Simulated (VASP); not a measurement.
SrTiO3: relaxation of cell and atoms with PBE

SrTiO3:

```
CELL_PARAMETERS angstrom
3.91270 0.00000 0.00000
0.00000 3.91270 0.00000
0.00000 0.00000 3.91270
ATOMIC_POSITIONS crystal
Sr 0.00000 0.00000 0.00000
Ti 0.50000 0.50000 0.50000
O 0.50000 0.00000 0.50000
O 0.50000 0.50000 0.00000
O 0.00000 0.50000 0.50000
```

```yaml
Program: VASP 6.6.1
Task: relaxation of cell and atoms
Functional: PBE
Potentials_or_basis: VASP PAW PBE potentials, release 64 (Sr_sv, Ti_sv, O)
Cutoff: 600 eV
k_mesh: 4 × 4 × 4
Occupations: gaussian, width 0.1 eV
Spin: no spin polarisation
Dipole_correction: no
Further_INCAR_settings: ALGO = Normal; EDIFF = 1e-07; IBRION = 2; EDIFFG = -0.04; NSW = 60; ISIF = 3
```

```yaml
Relaxed_volume: 12.24 Å³/atom
Relaxed_cell: a = 3.940 Å, b = 3.940 Å, c = 3.940 Å, α = 90.00°, β = 90.00°, γ = 90.00°
Space_group_after_relaxing_to_0.1_Å: Pm-3m (No. 221)
Energy_gained_by_relaxing: 2.9 meV/atom
Ionic_steps: 3
Pressure_after_relaxing: 0.0 GPa
Band_gap_on_the_k_mesh: 1.79 eV (least direct gap 2.16 eV)
```

Step by step:
| step | energy change (eV) | largest force (eV/Å) | pressure (GPa) | volume (Å³) |
| --- | --- | --- | --- | --- |
| 1 | 0.0000 | 0.0000 | 3.72 | 59.90 |
| 2 | -0.0032 | 0.0000 | -3.06 | 62.35 |
| 3 | -0.0145 | 0.0000 | -0.01 | 61.18 |

Final structure:
```
Sr Ti O
1.0
     3.94036    0.00000    0.00000
     0.00000    3.94036    0.00000
     0.00000    0.00000    3.94036
Sr Ti O
1 1 3
Direct
  0.00000 0.00000 0.00000
  0.50000 0.50000 0.50000
  0.50000 0.00000 0.50000
  0.50000 0.50000 0.00000
  0.00000 0.50000 0.50000
```

Levels at points of the mesh, in eV from the valence-band top:
```csv
k point,band 17,band 18,band 19,band 20,band 21,band 22,band 23,band 24
"(0.00, 0.00, 0.00)",-1.13,-0.37,-0.37,-0.37,1.79,1.79,1.79,4.09
"(0.50, 0.00, 0.00)",-2.29,-1.90,-0.73,-0.73,1.94,3.62,3.62,4.11
"(0.50, 0.50, 0.00)",-1.74,-1.54,-1.54,-0.09,3.63,3.63,4.07,5.03
"(0.50, 0.50, 0.50)",-3.66,0.00,0.00,0.00,4.27,4.27,4.27,6.84
```

Run time: 31 s on 1 thread of Intel Xeon 8481C, with other jobs on the host, peak memory 0.2 GiB.

A k mesh can miss the band edges.
